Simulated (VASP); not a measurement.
Set up this calculation in VASP 6.6.1, as the native input.

| Quantity | Value |
| --- | --- |
| Task | single point |
| Functional | PBEsol |
| Potentials or basis | VASP PAW PBE potentials, release 64 (P) |
| Cutoff | 500 eV |
| k mesh | 20 × 20 × 20 |
| Occupations | fermi-dirac, width 0.05 eV |
| Spin | no spin polarisation |
| Dipole correction | no |
| Further INCAR settings | ALGO = Normal; EDIFF = 1e-06; NBANDS = 8 |

The structure of P lies in POSCAR:

```
P
1.0
    0.0000000000      1.9381902623      1.9381902623
    1.9381902623      0.0000000000      1.9381902623
    1.9381902623      1.9381902623      0.0000000000
P
1
Direct
    0.0000000000      0.0000000000      0.0000000000
```

This isn't the form of P at room conditions, which is orthorhombic.

One way to write it, as run:

INCAR

```
SYSTEM = P
PREC = Accurate
ENCUT = 500
EDIFF = 1E-6
ISMEAR = -1
SIGMA = 0.05
LREAL = .FALSE.
LASPH = .TRUE.
NELM = 120
ALGO = Normal
ISIF = 2
LWAVE = .FALSE.
LCHARG = .FALSE.
GGA = PS
NBANDS = 8
GGA_COMPAT = .FALSE.
```

KPOINTS

```
Automatic mesh
0
G
  20 20 20
  0 0 0
```

Potentials or basis: VASP PAW PBE potentials, release 64 (P).

Run with:

```bash
$ cat potpaw_PBE.64/P/POTCAR > POTCAR
$ mpirun -np 1 vasp_std > vasp.out
```

It gave:

```
Pressure               : -3.8 GPa
Band gap on the k mesh : zero (an odd number of electrons rules out a gap without spin polarisation)
```

Caveat: the cell stands under tension; the PAW data sets were made with another functional, which shifts forces and pressure a little; an odd number of electrons without spin polarisation forces a metal; a magnetic or distorted state may lie lower.

Wall time 14 s on 1 thread of Intel Xeon 8481C (shared host), peak memory 0.14 GiB.
